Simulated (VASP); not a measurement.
Wanted: the native input for a VASP 6.6.1 run.

```yaml
Task: single point
Functional: PBE
Potentials_or_basis: VASP PAW PBE potentials, release 64 (Sc_sv, S)
Cutoff: 500 eV
k_mesh: 5 × 5 × 2
Occupations: gaussian, width 0.2 eV
Spin: no spin polarisation
Dipole_correction: no
Further_INCAR_settings: ALGO = Normal; EDIFF = 1e-06; NBANDS = 40
```

The structure of Sc5S lies in POSCAR:

```
Sc5S
1.0
    3.3225864825      0.0000000000      0.0000000000
    0.0000000000      3.3225864825      0.0000000000
    0.0000000000      0.0000000000     11.9056237186
Sc S
5 1
Direct
    0.5000000000      0.5000000000      0.3075525022
    0.5000000000      0.5000000000      0.6924474978
    0.0000000000      0.0000000000      0.1265911547
    0.0000000000      0.0000000000      0.8734088453
    0.0000000000      0.0000000000      0.5000000000
    0.5000000000      0.5000000000      0.0000000000
```

The cell was generated, and may not be a known phase.

These files were run (other wordings do the same):

INCAR

```
SYSTEM = Sc5S
  PREC = Accurate
  ENCUT = 500
  EDIFF = 1E-6
  ISMEAR = 0
  SIGMA = 0.2
  LREAL = .False.
  LASPH = .True.
  NELM = 120
  ALGO = Normal
  ISIF = 2
  LWAVE = .False.
  LCHARG = .True.
  GGA = PE
  LELF = .True.
  LVHAR = .True.
  NBANDS = 40
  GGA_COMPAT = .False.
```

KPOINTS

```
Automatic mesh
0
Gamma
  5 5 2
  0 0 0
```

Potentials or basis: VASP PAW PBE potentials, release 64 (Sc_sv, S).

Command:

```sh
$ cat potpaw_PBE.64/Sc_sv/POTCAR potpaw_PBE.64/S/POTCAR > POTCAR
$ mpirun -np 1 vasp_std > vasp.out
```

It gave:

The pressure is 0.3 GPa, the largest force is 0.054 eV/Å and the band gap on the k mesh is zero (an odd number of electrons rules out a gap without spin polarisation).

Caveat: the k points lie up to 0.38 Å⁻¹ apart, too coarse for converged energies and pressures of a metal.

It took 76 s on 1 thread of Intel Xeon 8481C, with other jobs on the host, peak memory 0.23 GiB.
